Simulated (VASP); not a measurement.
In12HSe12 (a cell with a defect): single point with PBEsol

In12HSe12 (a cell with a defect):

```xyz
25
Lattice="-3.9737 6.8826 0.0000 -11.9211 0.0000 0.0000 -1.9868 1.1471 8.1298" Properties=species:S:1:pos:R:3 pbc="T T T"
In   -5.9469    3.3783    2.7935
In   -5.8252    3.5832    0.0021
In  -10.1284    3.3385    2.7875
In   -9.9039    3.4521   -0.0406
In  -14.0355    3.3646    2.7740
In  -13.7906    3.5593   -0.0417
In   -8.0202    6.8238    2.7319
In   -7.7491    7.0981   -0.0735
In  -12.0790    6.8133    2.7724
In  -11.8437    6.9603   -0.0103
In  -16.0033    6.8351    2.7870
In  -15.7784    6.9969   -0.0230
Se   -3.7898    2.4330    6.7212
Se   -2.1452    1.0889    4.0997
Se   -7.8435    2.4144    6.8672
Se   -6.0871    1.0921    4.0124
Se  -11.7891    2.3640    6.7379
Se  -10.0882    1.0944    4.1352
Se   -5.8417    5.8493    6.7856
Se   -4.0971    4.5695    4.1378
Se   -9.8247    5.8353    6.8098
Se   -8.1572    4.5384    4.0690
Se  -13.7743    5.8437    6.7571
Se  -12.1038    4.5385    4.0927
H    -8.9861    5.2085    5.4237
```

| Quantity | Value |
| --- | --- |
| Program | VASP 6.6.1 |
| Task | single point |
| Functional | PBEsol |
| Potentials or basis | VASP PAW PBE potentials, release 64 (In_d, Se, H) |
| Cutoff | 400 eV |
| k mesh | 1 × 1 × 1 |
| Occupations | fermi-dirac, width 0.01 eV |
| Spin | no spin polarisation |

```yaml
Largest_force: 0.026 eV/Å
```

Forces in eV/Å, atoms in the order of the input:
```
In  -0.008  0.006 -0.010
In   0.003 -0.004  0.026
In   0.006 -0.005 -0.014
In   0.002 -0.001  0.018
In  -0.004  0.001 -0.017
In  -0.003  0.005  0.020
In   0.000 -0.006 -0.017
In  -0.003 -0.002  0.020
In   0.000 -0.005 -0.017
In  -0.003  0.000  0.019
In   0.000  0.005 -0.019
In   0.001 -0.002  0.017
Se   0.003  0.000 -0.019
Se   0.002  0.004  0.017
Se   0.002 -0.004 -0.020
Se  -0.003  0.002  0.014
Se   0.001 -0.002 -0.015
Se  -0.003  0.000  0.015
Se   0.006 -0.004 -0.019
Se   0.004 -0.004  0.019
Se  -0.012  0.008  0.005
Se   0.007  0.002  0.000
Se   0.002 -0.001 -0.016
Se  -0.003  0.010  0.010
H    0.000 -0.002 -0.017
```

Levels at points of the mesh, in eV from the Fermi level:
| k point | band 112 | band 113 | band 114 | band 115 | band 116 | band 117 |
| --- | --- | --- | --- | --- | --- | --- |
| (0.00, 0.00, 0.00) | -0.58 | -0.52 | -0.28 | 1.34 | 1.83 | 1.86 |

Run time: 2.3 min on 1 thread of Intel Xeon 8481C (shared host), peak memory 0.52 GiB.

Caveat: the k points lie up to 0.83 Å⁻¹ apart, too coarse for converged energies, forces and pressures; the cell carries a net charge on a neutralising background, which shifts energy and pressure; the cell is charged against a uniform background, so pressure and absolute levels hang on convention; the PAW data sets were made with another functional, which shifts forces and pressure a little; spin-orbit coupling is left out, which moves the levels of the heavy elements.
